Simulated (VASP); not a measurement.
# LaGe2B2 (P4/mbm) in VASP: single point with PBE

Aim: the single point of LaGe2B2 with PBE.

Program: VASP 6.6.1. These are calculated values, not measurements. Logs are shortened: lines on timing, memory, paths and dates and some standing lists are left out, and cuts for length are marked.

## (1) The cell of the first run

Symmetry: P4/mbm, No. 127, tetragonal system. Conventional cell: a = 6.848 Å, b = 6.848 Å, c = 3.919 Å, α = 90.00°, β = 90.00°, γ = 90.00°. Ge (site symmetry m2m) has 3 B at 1.95 to 2.05 Å within 2.6 Å. B (site symmetry m2m) has 3 Ge at 1.95 to 2.05 Å within 2.6 Å. La (site symmetry 4/m) has 8 B at 3.25 Å and 8 Ge at 3.28 Å and 2 La at 3.92 Å within 4.3 Å.

## (2) Single point, PBE

Contents of INCAR:

```
PREC = Accurate
ENCUT = 520
EDIFF = 1E-6
ISMEAR = 1
SIGMA = 0.287
LREAL = F
LASPH = T
NELM = 60
ALGO = Normal
ISIF = 2
LWAVE = F
LCHARG = F
GGA = PE
NBANDS = 56
```

Contents of KPOINTS:

```
regular mesh
0
Gamma
  5 5 8
```

Contents of POSCAR:

```
LaGe2B2
1.0
    6.8484318150      0.0000000000      0.0000000000
    0.0000000000      6.8484318150      0.0000000000
    0.0000000000      0.0000000000      3.9192190347
Ge B La
4 4 2
Direct
    0.1426246471      0.6426246471      0.5000000000
    0.3573753529      0.1426246471      0.5000000000
    0.8573753529      0.3573753529      0.5000000000
    0.6426246471      0.8573753529      0.5000000000
    0.3439775497      0.8439775497      0.5000000000
    0.1560224503      0.3439775497      0.5000000000
    0.6560224503      0.1560224503      0.5000000000
    0.8439775497      0.6560224503      0.5000000000
    0.0000000000      0.0000000000      0.0000000000
    0.5000000000      0.5000000000      0.0000000000
```

Potentials or basis: VASP PAW PBE potentials, release 64 (Ge_d, B, La).

The run is started by

```sh
> cat potpaw_PBE.64/Ge_d/POTCAR potpaw_PBE.64/B/POTCAR potpaw_PBE.64/La/POTCAR > POTCAR
> mpirun -np 1 vasp_std > vasp.out
```

OUTCAR:

```text
PREC = Accurate
   ENCUT = 520
   EDIFF = 1E-6
   ISMEAR = 1
   LREAL = F
   LASPH = T
   NELM = 60
   ISIF = 2
   GGA = PE

 ion  position               nearest neighbor table
   1  0.143  0.643  0.500-   5 1.95   6 2.05   8 2.05   3 2.76   9 3.28  10 3.28   9 3.28  10 3.28

   2  0.357  0.143  0.500-   6 1.95   5 2.05   7 2.05   4 2.76   9 3.28  10 3.28   9 3.28  10 3.28

   3  0.857  0.357  0.500-   7 1.95   6 2.05   8 2.05   1 2.76   9 3.28  10 3.28   9 3.28  10 3.28

   4  0.643  0.857  0.500-   8 1.95   7 2.05   5 2.05   2 2.76   9 3.28  10 3.28   9 3.28  10 3.28

   5  0.344  0.844  0.500-   1 1.95   2 2.05   4 2.05
   6  0.156  0.344  0.500-   2 1.95   1 2.05   3 2.05
   7  0.656  0.156  0.500-   3 1.95   2 2.05   4 2.05
   8  0.844  0.656  0.500-   4 1.95   3 2.05   1 2.05
   9  0.000  0.000  0.000-   1 3.28   2 3.28   3 3.28   4 3.28   1 3.28   2 3.28   3 3.28   4 3.28

  10  0.500  0.500  0.000-   1 3.28   2 3.28   3 3.28   4 3.28   1 3.28   2 3.28   3 3.28   4 3.28

  LATTYP: Found a simple tetragonal cell.
 ALAT       =     6.8484318150
 C/A-ratio  =     0.5722797774

  Lattice vectors:

 A1 = (   6.8484318150,   0.0000000000,   0.0000000000)
 A2 = (   0.0000000000,   6.8484318150,   0.0000000000)
 A3 = (   0.0000000000,   0.0000000000,   3.9192190347)

Analysis of symmetry for initial positions (statically):
=====================================================================
 Subroutine PRICEL returns:
 Original cell was already a primitive cell.

 Routine SETGRP: Setting up the symmetry group for a
 simple tetragonal supercell.

 Subroutine GETGRP returns: Found 16 space group operations
 (whereof  8 operations were pure point group operations)
 out of a pool of 16 trial point group operations.

The static configuration has the point symmetry C_4h.
 The point group associated with its full space group is D_4h.

Analysis of symmetry for dynamics (positions and initial velocities):
=====================================================================
 Subroutine PRICEL returns:
 Original cell was already a primitive cell.

 Routine SETGRP: Setting up the symmetry group for a
 simple tetragonal supercell.

 Subroutine GETGRP returns: Found 16 space group operations
 (whereof  8 operations were pure point group operations)
 out of a pool of 16 trial point group operations.

The dynamic configuration has the point symmetry C_4h.
 The point group associated with its full space group is D_4h.

 Subroutine INISYM returns: Found 16 space group operations
 (whereof  8 operations are pure point group operations),
 and found     1 'primitive' translations

----------------------------------------------------------------------------------------

                                     Primitive cell

  volume of cell :     183.8154

  direct lattice vectors                    reciprocal lattice vectors
     6.848431815  0.000000000  0.000000000     0.146018830  0.000000000  0.000000000
     0.000000000  6.848431815  0.000000000     0.000000000  0.146018830  0.000000000
     0.000000000  0.000000000  3.919219035     0.000000000  0.000000000  0.255152874

  length of vectors
     6.848431815  6.848431815  3.919219035     0.146018830  0.146018830  0.255152874

  position of ions in fractional coordinates (direct lattice)
     0.142624647  0.642624647  0.500000000
     0.357375353  0.142624647  0.500000000
     0.857375353  0.357375353  0.500000000
     0.642624647  0.857375353  0.500000000
     0.343977550  0.843977550  0.500000000
     0.156022450  0.343977550  0.500000000
     0.656022450  0.156022450  0.500000000
     0.843977550  0.656022450  0.500000000
     0.000000000  0.000000000  0.000000000
     0.500000000  0.500000000  0.000000000

  ion indices of the primitive-cell ions
   primitive index   ion index
                 1           1
                 2           2
                 3           3
                 4           4
                 5           5
                 6           6
                 7           7
                 8           8
                 9           9
                10          10

----------------------------------------------------------------------------------------

 KPOINTS: regular mesh

Automatic generation of k-mesh.
 Grid dimensions read from file:
 generate k-points for:    5    5    8

 Generating k-lattice:

  Cartesian coordinates                     Fractional coordinates (reciprocal lattice)
     0.029203766  0.000000000  0.000000000     0.200000000  0.000000000  0.000000000
     0.000000000  0.029203766  0.000000000     0.000000000  0.200000000  0.000000000
     0.000000000  0.000000000  0.031894109     0.000000000  0.000000000  0.125000000

  Length of vectors
     0.029203766  0.029203766  0.031894109

  Shift w.r.t. Gamma in fractional coordinates (k-lattice)
     0.000000000  0.000000000  0.000000000

 Subroutine IBZKPT returns following result:
 ===========================================

 Found     30 irreducible k-points:

 Following reciprocal coordinates:
            Coordinates               Weight
  0.000000  0.000000  0.000000      1.000000
  0.200000  0.000000  0.000000      4.000000
  0.400000  0.000000  0.000000      4.000000
  0.200000  0.200000  0.000000      4.000000
  0.400000  0.200000  0.000000      8.000000
  0.400000  0.400000  0.000000      4.000000
[... 16 lines left out ...]
  0.400000  0.200000  0.375000     16.000000
  0.400000  0.400000  0.375000      8.000000
 [... further k-points ...]
   k-points           NKPTS =     30   k-points in BZ     NKDIM =     30   number of bands    NBANDS=     56
   number of dos      NEDOS =    301   number of ions     NIONS =     10
   total plane-waves  NPLWV =  87480
   dimension x,y,z NGX =    54 NGY =   54 NGZ =   30
   dimension x,y,z NGXF=   108 NGYF=  108 NGZF=   60
   ions per type =               4   4   2
   NGX,Y,Z   is equivalent  to a cutoff of  13.11, 13.11, 12.73 a.u.
   NGXF,Y,Z  is equivalent  to a cutoff of  26.22, 26.22, 25.45 a.u.
 SYSTEM =  unknown system
   PREC   = accura    normal or accurate (medium, high low for compatibility)
   ISTART =      0    job   : 0-new  1-cont  2-samecut
   ICHARG =      2    charge: 1-file 2-atom 10-const
   ISPIN  =      1    spin polarized calculation?
   LNONCOLLINEAR =      F non collinear calculations
   LSORBIT =      F    spin-orbit coupling
   LASPH  =      T    aspherical Exc in radial PAW
   ENCUT  =  520.0 eV  38.22 Ry    6.18 a.u.  12.73 12.73  7.29*2*pi/ulx,y,z
   NELM   =     60;   NELMIN=  2; NELMDL= -5     # of ELM steps
   EDIFF  = 0.1E-05   stopping-criterion for ELM
   LREAL  =      F    real-space projection
   EDIFFG = 0.1E-04   stopping-criterion for IOM
   NSW    =      0    number of steps for IOM
   IBRION =     -1    ionic relax: 0-MD 1-quasi-New 2-CG
   NFREE  =      0    steps in history (QN), initial steepest desc. (CG)
   ISIF   =      2    stress and relaxation
   ISYM   =      2    0-nonsym 1-usesym 2-fastsym
   POTIM  = 0.5000    time-step for ionic-motion
   TEBEG  =    0.0;   TEEND  =   0.0 temperature during run
   PSTRESS=    0.0 pullay stress
   NELECT =      90.0000    total number of electrons
   NUPDOWN=      -1.0000    fix difference up-down
   EMIN   =  10.00;   EMAX   =-10.00  energy-range for DOS
   EFERMI =   0.00;   METHOD = LEGACY
   ISMEAR =     1;   SIGMA  =   0.29  broadening in eV -4-tet -1-fermi 0-gaus
   EFERMI_NEDOS =   21; number of points for ismear=-14 and -15
   IALGO  =     38    algorithm
   IMIX   =      4    mixing-type and parameters
     AMIX     =   0.40;   BMIX     =  1.00
     AMIX_MAG =   1.60;   BMIX_MAG =  1.00
  volume/ion in A,a.u.               =      18.38       124.04
  Fermi-wavevector in a.u.,A,eV,Ry     =   1.290313  2.438338 22.652443  1.664908
  Thomas-Fermi vector in A             =   2.422152
   LORBIT       =      0    0 simple, 1 ext, 2 COOP (PROOUT), +10 PAW based schemes
   GGA     = PE    functional components
   LHFCALC =     F    Hartree Fock is set to
   AEXX    =    0.0000 exact exchange contribution
   IVDW    =     0    specifies the selected vdW correction
   LEPSILON=     F    determine dielectric tensor
   LRPA    =     F    only Hartree local field effects (RPA)
 non-spin polarized calculation
 Methfessel and Paxton  Order N= 1 SIGMA  =   0.29
  energy-cutoff  :      520.00
  volume of cell :      183.82
 maximum number of plane-waves:      4987
 NGX is ok and might be reduce to    54

 number of electron      90.0000079 magnetization

 Free energy of the ion-electron system (eV)
  ---------------------------------------------------
  ext. energy  EPLUGINS =         0.00000000
  ---------------------------------------------------
  free energy    TOTEN  =       -54.23693569 eV

  energy without entropy =      -54.21916331  energy(sigma->0) =      -54.23101156

 E-fermi :   6.7083     XC(G=0): -10.3911

 val. band max:        6.7040771611   @ k =   0.0000   0.0000   0.1250
 cond. band min:       6.7230037303   @ k =   0.2000   0.0000   0.1250
 fundamental gap:      0.0189265693
 Fermi energy:         6.7082984351

 k-point     1 :       0.0000    0.0000    0.0000
  band No.  band energies     occupation
      1     -26.3635      2.00000
      2     -26.3571      2.00000
      3     -17.8040      2.00000
      4     -17.8021      2.00000
      5     -17.7384      2.00000
      6     -17.7384      2.00000
[... 48 lines left out ...]
     55       8.4419     -0.00000
     56       8.4970     -0.00000

 k-point     2 :       0.2000    0.0000    0.0000
  band No.  band energies     occupation
      1     -26.3629      2.00000
      2     -26.3577      2.00000
      3     -17.8038      2.00000
      4     -17.8022      2.00000
      5     -17.7375      2.00000
      6     -17.7375      2.00000
[... 48 lines left out ...]
     55       8.4832     -0.00000
     56       8.5061     -0.00000
[... 1237 lines left out ...]
     55       8.5152     -0.00000
     56       8.5397     -0.00000

 k-point    24 :       0.4000    0.4000    0.3750
  band No.  band energies     occupation
      1     -26.3247      2.00000
      2     -26.3242      2.00000
      3     -17.8001      2.00000
      4     -17.7999      2.00000
      5     -17.7337      2.00000
      6     -17.7330      2.00000
[... 48 lines left out ...]
     55       8.5087     -0.00000
     56       8.5183     -0.00000

 [... further k-points ...]

------------------------ aborting loop because EDIFF is reached ----------------------------------------

  FORCE on cell =-STRESS in cart. coord.  units (eV):
  Direction    XX          YY          ZZ          XY          YZ          ZX
  --------------------------------------------------------------------------------------
  -------------------------------------------------------------------------------------
  Total       -0.2076115     -0.2076115     -0.0498341      0.0000000     -0.0000000     -0.0000000
  in kB       -1.8095900     -1.8095900     -0.4343659      0.0000000     -0.0000000     -0.0000000
  external PRESSURE =      -1.3511819 kB  Pullay stress =       0.0000000 kB

 VOLUME and BASIS-vectors are now :
 -----------------------------------------------------------------------------
  energy-cutoff  :      520.00
  volume of cell :      183.82
      direct lattice vectors                 reciprocal lattice vectors
     6.848431815  0.000000000  0.000000000     0.146018830  0.000000000  0.000000000
     0.000000000  6.848431815  0.000000000     0.000000000  0.146018830  0.000000000
     0.000000000  0.000000000  3.919219035     0.000000000  0.000000000  0.255152874

 POSITION                                       TOTAL-FORCE (eV/Angst)
 -----------------------------------------------------------------------------------
      0.97676      4.40097      1.95961         0.011392      0.011392     -0.000000
      2.44746      0.97676      1.95961        -0.011392      0.011392     -0.000000
      5.87168      2.44746      1.95961        -0.011392     -0.011392      0.000000
      4.40097      5.87168      1.95961         0.011392     -0.011392      0.000000
      2.35571      5.77992      1.95961        -0.008633     -0.008633      0.000000
      1.06851      2.35571      1.95961         0.008633     -0.008633      0.000000
      4.49273      1.06851      1.95961         0.008633      0.008633      0.000000
      5.77992      4.49273      1.95961        -0.008633      0.008633     -0.000000
      0.00000      0.00000      0.00000        -0.000000     -0.000000      0.000000
      3.42422      3.42422      0.00000        -0.000000     -0.000000      0.000000
 -----------------------------------------------------------------------------------
    total drift:                                0.000000     -0.000000      0.000000

  FREE ENERGIE OF THE ION-ELECTRON SYSTEM (eV)
  ---------------------------------------------------
  free  energy   TOTEN  =       -54.2369356905 eV

  energy  without entropy=      -54.2191633127  energy(sigma->0) =      -54.23101156
```

It took 12 min on 1 thread of Intel Xeon 8481C, shared host; peak memory 0.47 GiB.

What came out:

```yaml
Free_energy: -54.2369 eV
Pressure: -0.1 GPa
Largest_force: 0.016 eV/Å
Band_gap_on_the_k_mesh: zero (bands 45 and 46 overlap by 1.05 eV)
```

Forces on the atoms (eV/Å):
```
Ge   0.011  0.011  0.000
Ge  -0.011  0.011  0.000
Ge  -0.011 -0.011  0.000
Ge   0.011 -0.011  0.000
B   -0.009 -0.009  0.000
B    0.009 -0.009  0.000
B    0.009  0.009  0.000
B   -0.009  0.009  0.000
La   0.000  0.000  0.000
La   0.000  0.000  0.000
```

Levels at points of the mesh, in eV from the Fermi level:
```tsv
k point	band 41	band 42	band 43	band 44	band 45	band 46	band 47	band 48	band 49	band 50
(0.00, 0.00, 0.00)	-1.08	-1.03	-1.03	-0.49	-0.23	1.02	1.06	1.11	1.11	1.25
(0.00, 0.00, 0.50)	-1.79	-1.72	-1.33	-0.89	-0.89	0.95	0.95	0.97	0.97	1.35
```

Caveat: spin-orbit coupling is left out, which moves the levels of the heavy elements.
